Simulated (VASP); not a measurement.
# BaAs (Cmcm) in VASP: relaxation of cell and atoms with PBE

Aim: the relaxation of cell and atoms of BaAs with PBE.

All numbers are computed with VASP 6.6.1; they aren't measurements. Logs are shortened: lines on timing, memory, paths and dates and some standing lists are left out, and cuts for length are marked.

**1. The cell of the first run**

Symmetry: Cmcm, No. 63, orthorhombic system. Conventional cell: a = 4.269 Å, b = 12.215 Å, c = 4.714 Å, α = 90.00°, β = 90.00°, γ = 90.00°. Ba (site symmetry m2m) has 7 As at 2.97 to 3.79 Å within 3.9 Å. Within 3.9 Å of As (site symmetry m2m) lie 7 Ba at 2.97 to 3.79 Å and 2 As at 3.63 Å.

The cell was generated, and may not be a known phase.

**2. Relaxation of cell and atoms, PBE**

The input, INCAR:

```
SYSTEM = BaAs
PREC = Accurate ; ENCUT = 510
EDIFF = 1E-7 ; ISMEAR = 0
SIGMA = 0.1 ; LREAL = .FALSE.
LASPH = .TRUE. ; NELM = 120
ALGO = Normal ; ISIF = 3
LWAVE = .FALSE. ; LCHARG = .FALSE.
GGA = PE ; IBRION = 2
NSW = 90 ; EDIFFG = -0.04
GGA_COMPAT = .FALSE. ; NELMIN = 4
```

The input, KPOINTS:

```
Automatic mesh
0
G
  4 4 4
  0 0 0
```

The input, POSCAR:

```
BaAs
1.0
    2.1344094600     -6.1073581800      0.0000000000
    2.1344094600      6.1073581800      0.0000000000
    0.0000000000      0.0000000000      4.7142446400
Ba As
2 2
Direct
    0.3565043900      0.6434956100      0.2500000000
    0.6434956100      0.3565043900      0.7500000000
    0.8868549900      0.1131450100      0.7500000000
    0.1131450100      0.8868549900      0.2500000000
```

Potentials or basis: VASP PAW PBE potentials, release 64 (Ba_sv, As_d).

The run is started by

```bash
cat potpaw_PBE.64/Ba_sv/POTCAR potpaw_PBE.64/As_d/POTCAR > POTCAR
mpirun -np 1 vasp_std > vasp.out
```

OUTCAR:

```text
SYSTEM = BaAs
   PREC = Accurate
   ENCUT = 510
   EDIFF = 1E-7
   ISMEAR = 0
   LREAL = .FALSE.
   LASPH = .TRUE.
   NELM = 120
   ISIF = 3
   GGA = PE
   IBRION = 2
   NSW = 90
   EDIFFG = -0.04
   NELMIN = 4

 ion  position               nearest neighbor table
   1  0.357  0.643  0.250-   4 2.97   3 3.20   3 3.20   3 3.20   3 3.20   4 3.79   4 3.79   2 4.11
                             2 4.11   2 4.11   2 4.11   2 4.22   2 4.22
   2  0.643  0.357  0.750-   3 2.97   4 3.20   4 3.20   4 3.20   4 3.20   3 3.79   3 3.79   1 4.11
                             1 4.11   1 4.11   1 4.11   1 4.22   1 4.22
   3  0.887  0.113  0.750-   2 2.97   1 3.20   1 3.20   1 3.20   1 3.20   2 3.79   2 3.79
   4  0.113  0.887  0.250-   1 2.97   2 3.20   2 3.20   2 3.20   2 3.20   1 3.79   1 3.79

  LATTYP: Found a base centered orthorhombic cell.
 ALAT       =     4.2688189200
 B/A-ratio  =     2.8613807681
 C/A-ratio  =     1.1043440184

  Lattice vectors:

 A1 = (   2.1344094600,  -6.1073581800,   0.0000000000)
 A2 = (   2.1344094600,   6.1073581800,   0.0000000000)
 A3 = (   0.0000000000,   0.0000000000,   4.7142446400)

Analysis of symmetry for initial positions (statically):
=====================================================================
 Subroutine PRICEL returns:
 Original cell was already a primitive cell.

 Routine SETGRP: Setting up the symmetry group for a
 base centered orthorhombic supercell.

 Subroutine GETGRP returns: Found  8 space group operations
 (whereof  4 operations were pure point group operations)
 out of a pool of  8 trial point group operations.

The static configuration has the point symmetry C_2h.
 The point group associated with its full space group is D_2h.

Analysis of symmetry for dynamics (positions and initial velocities):
=====================================================================
 Subroutine PRICEL returns:
 Original cell was already a primitive cell.

 Routine SETGRP: Setting up the symmetry group for a
 base centered orthorhombic supercell.

 Subroutine GETGRP returns: Found  8 space group operations
 (whereof  4 operations were pure point group operations)
 out of a pool of  8 trial point group operations.

The dynamic configuration has the point symmetry C_2h.
 The point group associated with its full space group is D_2h.

 Subroutine INISYM returns: Found  8 space group operations
 (whereof  4 operations are pure point group operations),
 and found     1 'primitive' translations

----------------------------------------------------------------------------------------

                                     Primitive cell

  volume of cell :     122.9060

  direct lattice vectors                    reciprocal lattice vectors
     2.134409460 -6.107358180  0.000000000     0.234256833 -0.081868459  0.000000000
     2.134409460  6.107358180  0.000000000     0.234256833  0.081868459  0.000000000
     0.000000000  0.000000000  4.714244640     0.000000000  0.000000000  0.212123060

  length of vectors
     6.469584815  6.469584815  4.714244640     0.248150576  0.248150576  0.212123060

  position of ions in fractional coordinates (direct lattice)
     0.356504390  0.643495610  0.250000000
     0.643495610  0.356504390  0.750000000
     0.886854990  0.113145010  0.750000000
     0.113145010  0.886854990  0.250000000

  ion indices of the primitive-cell ions
   primitive index   ion index
                 1           1
                 2           2
                 3           3
                 4           4

----------------------------------------------------------------------------------------

 KPOINTS: Automatic mesh

Automatic generation of k-mesh.
 Grid dimensions read from file:
 generate k-points for:    4    4    4

 Generating k-lattice:

  Cartesian coordinates                     Fractional coordinates (reciprocal lattice)
     0.058564208 -0.020467115  0.000000000     0.250000000  0.000000000  0.000000000
     0.058564208  0.020467115  0.000000000     0.000000000  0.250000000  0.000000000
     0.000000000  0.000000000  0.053030765     0.000000000  0.000000000  0.250000000

  Length of vectors
     0.062037644  0.062037644  0.053030765

  Shift w.r.t. Gamma in fractional coordinates (k-lattice)
     0.000000000  0.000000000  0.000000000

 Subroutine IBZKPT returns following result:
 ===========================================

 Found     21 irreducible k-points:

 Following reciprocal coordinates:
            Coordinates               Weight
  0.000000  0.000000  0.000000      1.000000
  0.250000  0.000000  0.000000      4.000000
  0.500000  0.000000  0.000000      2.000000
  0.250000  0.250000  0.000000      2.000000
  0.500000  0.250000  0.000000      4.000000
 -0.250000  0.250000  0.000000      2.000000
[... 13 lines left out ...]
 -0.250000  0.250000  0.500000      2.000000
  0.500000  0.500000  0.500000      1.000000
   k-points           NKPTS =     21   k-points in BZ     NKDIM =     21   number of bands    NBANDS=     30
   number of dos      NEDOS =    301   number of ions     NIONS =      4
   total plane-waves  NPLWV =  82944
   dimension x,y,z NGX =    48 NGY =   48 NGZ =   36
   dimension x,y,z NGXF=    96 NGYF=   96 NGZF=   72
   ions per type =               2   2
   NGX,Y,Z   is equivalent  to a cutoff of  12.33, 12.33, 12.70 a.u.
   NGXF,Y,Z  is equivalent  to a cutoff of  24.67, 24.67, 25.39 a.u.
 SYSTEM =  BaAs
   PREC   = accura    normal or accurate (medium, high low for compatibility)
   ISTART =      0    job   : 0-new  1-cont  2-samecut
   ICHARG =      2    charge: 1-file 2-atom 10-const
   ISPIN  =      1    spin polarized calculation?
   LNONCOLLINEAR =      F non collinear calculations
   LSORBIT =      F    spin-orbit coupling
   LASPH  =      T    aspherical Exc in radial PAW
   ENCUT  =  510.0 eV  37.48 Ry    6.12 a.u.  11.91 11.91  8.68*2*pi/ulx,y,z
   NELM   =    120;   NELMIN=  4; NELMDL= -5     # of ELM steps
   EDIFF  = 0.1E-06   stopping-criterion for ELM
   LREAL  =      F    real-space projection
   EDIFFG = -.4E-01   stopping-criterion for IOM
   NSW    =     90    number of steps for IOM
   IBRION =      2    ionic relax: 0-MD 1-quasi-New 2-CG
   NFREE  =      1    steps in history (QN), initial steepest desc. (CG)
   ISIF   =      3    stress and relaxation
   ISYM   =      2    0-nonsym 1-usesym 2-fastsym
   POTIM  = 0.5000    time-step for ionic-motion
   TEBEG  =    0.0;   TEEND  =   0.0 temperature during run
   PSTRESS=    0.0 pullay stress
   NELECT =      50.0000    total number of electrons
   NUPDOWN=      -1.0000    fix difference up-down
   EMIN   =  10.00;   EMAX   =-10.00  energy-range for DOS
   EFERMI =   0.00;   METHOD = LEGACY
   ISMEAR =     0;   SIGMA  =   0.10  broadening in eV -4-tet -1-fermi 0-gaus
   EFERMI_NEDOS =   21; number of points for ismear=-14 and -15
   IALGO  =     38    algorithm
   IMIX   =      4    mixing-type and parameters
     AMIX     =   0.40;   BMIX     =  1.00
     AMIX_MAG =   1.60;   BMIX_MAG =  1.00
  volume/ion in A,a.u.               =      30.73       207.35
  Fermi-wavevector in a.u.,A,eV,Ry     =   1.213036  2.292306 20.020385  1.471457
  Thomas-Fermi vector in A             =   2.348501
   LORBIT       =      0    0 simple, 1 ext, 2 COOP (PROOUT), +10 PAW based schemes
   GGA     = PE    functional components
   LHFCALC =     F    Hartree Fock is set to
   AEXX    =    0.0000 exact exchange contribution
   IVDW    =     0    specifies the selected vdW correction
   LEPSILON=     F    determine dielectric tensor
   LRPA    =     F    only Hartree local field effects (RPA)
 conjugate gradient relaxation of ions
 non-spin polarized calculation
 Gauss-broadening in eV      SIGMA  =   0.10
  energy-cutoff  :      510.00
  volume of cell :      122.91
 maximum number of plane-waves:      3238
   NGX = 23   NGY = 23   NGZ = 17

--------------------------------------- Ionic step        1  -------------------------------------------

 number of electron      50.0000021 magnetization

 Free energy of the ion-electron system (eV)
  ---------------------------------------------------
  ext. energy  EPLUGINS =         0.00000000
  ---------------------------------------------------
  free energy    TOTEN  =       -15.51962643 eV

  energy without entropy =      -15.50107966  energy(sigma->0) =      -15.51035304

------------------------ aborting loop because EDIFF is reached ----------------------------------------

  FORCE on cell =-STRESS in cart. coord.  units (eV):
  Direction    XX          YY          ZZ          XY          YZ          ZX
  --------------------------------------------------------------------------------------
  -------------------------------------------------------------------------------------
  Total        6.3624340      5.4095118      5.4306112      0.0000000      0.0000000      0.0000000
  in kB       82.9393516     70.5172584     70.7923046      0.0000000      0.0000000      0.0000000
  external PRESSURE =      74.7496382 kB  Pullay stress =       0.0000000 kB
[... 95 lines left out ...]
  FREE ENERGIE OF THE ION-ELECTRON SYSTEM (eV)
  ---------------------------------------------------
  free  energy   TOTEN  =       -16.1584262655 eV

  energy  without entropy=      -16.1390830007  energy(sigma->0) =      -16.14875463

[... ionic steps 4 to 25 ...]

--------------------------------------- Ionic step       26  -------------------------------------------

 number of electron      49.9999974 magnetization

------------------------ aborting loop because EDIFF is reached ----------------------------------------

  FORCE on cell =-STRESS in cart. coord.  units (eV):
  Direction    XX          YY          ZZ          XY          YZ          ZX
  --------------------------------------------------------------------------------------
  -------------------------------------------------------------------------------------
  Total       -0.3148121     -0.0836160     -0.3415736      0.0000000      0.0000000      0.0000000
  in kB       -3.7114337     -0.9857791     -4.0269358      0.0000000      0.0000000      0.0000000
  external PRESSURE =      -2.9080495 kB  Pullay stress =       0.0000000 kB
[... 61 lines left out ...]
  energy  without entropy=      -16.4755950357  energy(sigma->0) =      -16.48149443

--------------------------------------- Ionic step       28  -------------------------------------------

 number of electron      49.9999979 magnetization

 Free energy of the ion-electron system (eV)
  ---------------------------------------------------
  ext. energy  EPLUGINS =         0.00000000
  ---------------------------------------------------
  free energy    TOTEN  =       -16.48796931 eV

  energy without entropy =      -16.47654866  energy(sigma->0) =      -16.48225898

 E-fermi :   2.7046     XC(G=0):  -9.1174

 val. band max:        2.6956064104   @ k =   0.5000   0.5000   0.0000
 cond. band min:       2.7775359672   @ k =   0.2500   0.2500   0.2500
 fundamental gap:      0.0819295568
 Fermi energy:         2.7045815536

 k-point     1 :       0.0000    0.0000    0.0000
  band No.  band energies     occupation
      1     -32.5503      2.00000
      2     -32.5453      2.00000
      3     -32.5364      2.00000
      4     -32.5251      2.00000
      5     -32.4612      2.00000
      6     -32.4557      2.00000
[... 713 lines left out ...]
  FREE ENERGIE OF THE ION-ELECTRON SYSTEM (eV)
  ---------------------------------------------------
  free  energy   TOTEN  =       -16.4879693115 eV

  energy  without entropy=      -16.4765486569  energy(sigma->0) =      -16.48225898

 reached required accuracy - stopping structural energy minimisation
```

Run time: 30 min. Hardware: 1 thread of Intel Xeon Platinum 8259CL at 2.50GHz (Skylake/Cascade Lake), shared host; peak memory 0.33 GiB.

Results:

```yaml
Free_energy: -16.4880 eV
Relaxed_volume: 33.79 Å³/atom
Relaxed_cell: a = 6.591 Å, b = 6.591 Å, c = 4.551 Å, α = 90.00°, β = 90.00°, γ = 136.87°
Space_group_after_relaxing_to_0.1_Å: Cmcm (No. 63)
Energy_gained_by_relaxing: 242.1 meV/atom
Ionic_steps: 28
Pressure_after_relaxing: 0.0 GPa
Largest_force_after_relaxing: 0.020 eV/Å
Band_gap_on_the_k_mesh: zero (bands 25 and 26 overlap by 0.79 eV)
```

Forces in eV/Å, atoms in the order of the input:
```
Ba   0.000  0.020  0.000
Ba   0.000 -0.020  0.000
As   0.000  0.018  0.000
As   0.000 -0.018  0.000
```

The path:
```
step  energy change (eV)  largest force (eV/Å)  pressure (GPa)  volume (Å³)
   1              0.0000                1.5209            7.47       122.91
   2             -0.6273                0.5754           -1.70       150.20
   3             -0.6388                0.6569           -0.87       146.16
   4             -0.7245                0.5077           -0.62       143.76
   5             -0.8542                0.3149            0.63       136.61
   6             -0.8545                0.3009            0.72       136.09
   7             -0.8738                0.1876           -0.30       139.60
   8             -0.8738                0.1883           -0.30       139.57
   9             -0.8872                0.1699           -0.14       138.80
  10             -0.9157                0.1857            0.38       136.51
  11             -0.8945                0.2506            1.70       132.01
  12             -0.9203                0.2019            0.74       135.11
  13             -0.9261                0.1889            0.64       135.40
  14             -0.9386                0.1453            0.30       136.25
  15             -0.9333                0.1815           -0.21       137.95
  16             -0.9415                0.1108            0.10       136.88
  17             -0.9445                0.1032            0.03       136.98
  18             -0.9525                0.0786           -0.17       137.28
  19             -0.9596                0.0479           -0.47       137.86
  20             -0.9623                0.1006           -0.15       136.31
  21             -0.9623                0.1011           -0.14       136.29
  22             -0.9637                0.0858           -0.08       135.94
  23             -0.9656                0.0549            0.17       134.89
  24             -0.9667                0.0468            0.09       135.06
  25             -0.9677                0.0329           -0.04       135.34
  26             -0.9666                0.0624           -0.29       135.90
  27             -0.9678                0.0260           -0.10       135.48
  28             -0.9683                0.0195           -0.04       135.16
```

Final structure:
```cif
data_structure
_symmetry_space_group_name_H-M 'P 1'
_symmetry_Int_Tables_number 1
_cell_length_a 6.5911
_cell_length_b 6.5911
_cell_length_c 4.5511
_cell_angle_alpha 90.000
_cell_angle_beta 90.000
_cell_angle_gamma 136.872
_cell_volume 135.16
loop_
_atom_site_label
_atom_site_type_symbol
_atom_site_fract_x
_atom_site_fract_y
_atom_site_fract_z
_atom_site_occupancy
Ba1 Ba 0.36592 0.63408 0.25000 1
Ba2 Ba 0.63408 0.36592 0.75000 1
As1 As 0.92068 0.07933 0.75000 1
As2 As 0.07933 0.92068 0.25000 1
```

Caveat: the k points lie up to 0.35 Å⁻¹ apart in the final cell, too coarse for converged energies and pressures of a metal; spin-orbit coupling is left out, which moves the levels of the heavy elements.

The gap in the log of VASP goes by the Fermi energy; the results here count the filled bands.